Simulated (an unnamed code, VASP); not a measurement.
BaTe: VASP beside the unnamed code

```xyz
2
Lattice="4.3799 -0.6738 -0.6738 -0.6738 4.3799 -0.6738 -0.6738 -0.6738 4.3799" Properties=species:S:1:pos:R:3 pbc="T T T"
Ba    0.0000    0.0000    0.0000
Te    1.5161    1.5161    1.5161
```

Alike in both runs: task single point; functional PBE; k mesh 8 × 8 × 8; occupations gaussian, width 0.05 eV; no spin polarisation.

|  | VASP | unnamed code |
| --- | --- | --- |
| version | VASP 6.6.1 | unnamed code |
| potentials or method | VASP PAW PBE potentials, release 64 (Ba_sv, Te) | scalar-relativistic, plane waves, PAW |
| plane-wave cutoff (eV) | 520 | 420 |
| valence electrons in the cell | 16 | 26 |

|  | VASP | unnamed code | unnamed code less VASP |
| --- | --- | --- | --- |
| gap on the k mesh at the Fermi level (eV) | none | none | - |
| pressure (GPa) | 23.8 | 23.1 | -0.64 |
| traceless stress, the component that is largest in VASP (GPa) | 25.95 | 25.30 | -0.655 |

A gap of «none» marks a metal or a gap that the smearing closes. VASP's potentials hold 16 valence electrons a cell and the unnamed code's 26, so a difference there can come from the potentials and not from the codes.

Spin-orbit coupling is off throughout.
